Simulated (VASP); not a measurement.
Wanted: the native input for a VASP 6.6.1 run.

```
Task                   : single point
Functional             : LDA
Potentials or basis    : VASP PAW LDA potentials, release 64 (Sn_d)
Cutoff                 : 500 eV
k mesh                 : 12 × 12 × 12
Occupations            : methfessel-paxton, width 0.5 eV
Spin                   : no spin polarisation
Dipole correction      : no
Further INCAR settings : ALGO = Normal; EDIFF = 1e-06; NBANDS = 13
```

The structure of Sn lies in POSCAR:

```
Sn
1.0
   -1.8946500000      1.8946500000      1.8946500000
    1.8946500000     -1.8946500000      1.8946500000
    1.8946500000      1.8946500000     -1.8946500000
Sn
1
Direct
    0.0000000000      0.0000000000      0.0000000000
```

This isn't the form of Sn at room conditions, which is tetragonal (white tin).

One way to write it, as run:

INCAR

```
ALGO = Normal ; EDIFF = 1E-6
ENCUT = 500 ; GGA_COMPAT = F
ISIF = 2 ; ISMEAR = 1
LASPH = T ; LCHARG = F
LREAL = F ; LWAVE = F
NBANDS = 13 ; NELM = 120
PREC = Accurate ; SIGMA = 0.5
```

KPOINTS

```
k-points
0
Gamma
  12 12 12
```

Potentials or basis: VASP PAW LDA potentials, release 64 (Sn_d).

Command:

```bash
$ cat potpaw_LDA.64/Sn_d/POTCAR > POTCAR
$ mpirun -np 1 vasp_std > vasp.out
```

It gave:

```json
{
  "Pressure": "-3.5 GPa",
  "Band gap on the k mesh": "zero (bands 7 and 8 overlap by 10.25 eV)"
}
```

Caveat: the cell stands under tension; spin-orbit coupling is left out, which moves the levels of the heavy elements.

It took 7.9 s on 1 thread of Intel(R) Xeon(R) Processor (Emerald Rapids), with other jobs on the host, peak memory 0.14 GiB.
